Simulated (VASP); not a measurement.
Mg5SiN2, 8 atoms in the cell. It takes space group P4/mmm (No. 123, tetragonal). The conventional cell has a = 4.523 Å, b = 4.523 Å, c = 6.197 Å, α = 90.00°, β = 90.00°, γ = 90.00°. Within 3.5 Å of Mg (site symmetry 2mm) lie 2 Si at 2.66 Å and 4 N at 2.66 to 2.83 Å and 8 Mg at 2.79 to 3.41 Å. Within 3.7 Å of Mg (site symmetry 4/mmm) lie 8 Mg at 2.83 Å and 6 N at 3.10 to 3.20 Å. Within 3.5 Å of Si (site symmetry 4/mmm) lie 8 Mg at 2.66 Å and 6 N at 3.10 to 3.20 Å. Within 3.7 Å of N (site symmetry 4/mmm) lie 12 Mg at 2.83 to 3.20 Å and 2 Si at 3.10 Å. Within 3.5 Å of N (site symmetry 4/mmm) lie 10 Mg at 2.66 to 3.10 Å and 4 Si at 3.20 Å. The cell was built from a structure type or drawn by symmetry, and may not be a known phase.

- Program: VASP 6.6.1
- Task: single point
- Functional: PBE
- Potentials or basis: VASP PAW PBE potentials, release 64 (Mg, Si, N)
- Cutoff: 600 eV
- k mesh: 3 × 3 × 2
- Occupations: gaussian, width 0.15 eV
- Spin: no spin polarisation
- Dipole correction: no
- Further INCAR settings: ALGO = Normal; EDIFF = 1e-06; NBANDS = 22

Potentials or basis: VASP PAW PBE potentials, release 64 (Mg, Si, N).

Run with:

```console
$ cat potpaw_PBE.64/Mg/POTCAR potpaw_PBE.64/Si/POTCAR potpaw_PBE.64/N/POTCAR > POTCAR
$ mpirun -np 1 vasp_std > vasp.out
```

Hardware: 1 thread of AMD EPYC 7R43 64-Core Processor (Zen 3), on a shared host.

Q: Estimate the wall time of this run.

A: Wall time 29 s on 1 thread of AMD EPYC 7R43 64-Core Processor (Zen 3), on a shared host, peak memory 0.21 GiB. Counts: scf iterations 15, k points 6.
